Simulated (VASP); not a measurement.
A run of VASP 6.6.1 is set up as follows.

File INCAR:

```
PREC = Accurate
ENCUT = 500
EDIFF = 1E-6
ISMEAR = 0
SIGMA = 0.1
LREAL = False
LASPH = True
NELM = 120
ALGO = Normal
ISIF = 2
LWAVE = False
LCHARG = False
GGA = PS
NBANDS = 12
GGA_COMPAT = False
```

Contents of KPOINTS:

```
regular mesh
0
Gamma
  8 8 8
```

File POSCAR:

```
Cd
1.0
   -1.7843220000      1.7843220000      1.7843220000
    1.7843220000     -1.7843220000      1.7843220000
    1.7843220000      1.7843220000     -1.7843220000
Cd
1
Direct
    0.0000000000      0.0000000000      0.0000000000
```

Potentials or basis: VASP PAW PBE potentials, release 64 (Cd).

The run is started by

```console
$ cat potpaw_PBE.64/Cd/POTCAR > POTCAR
$ mpirun -np 1 vasp_std > vasp.out
```

(1) Estimate the pressure.

(2) Estimate the band gap on the k mesh.

Results:

(1) -2.8 GPa.

(2) zero (bands 6 and 7 overlap by 4.36 eV).

Caveat: the PAW data sets were made with another functional, which shifts forces and pressure a little.

Time and hardware: the PBEsol single point behind this took 6.7 s on one MPI rank of Intel Xeon (Emerald Rapids). The host was shared, so the time is rough.
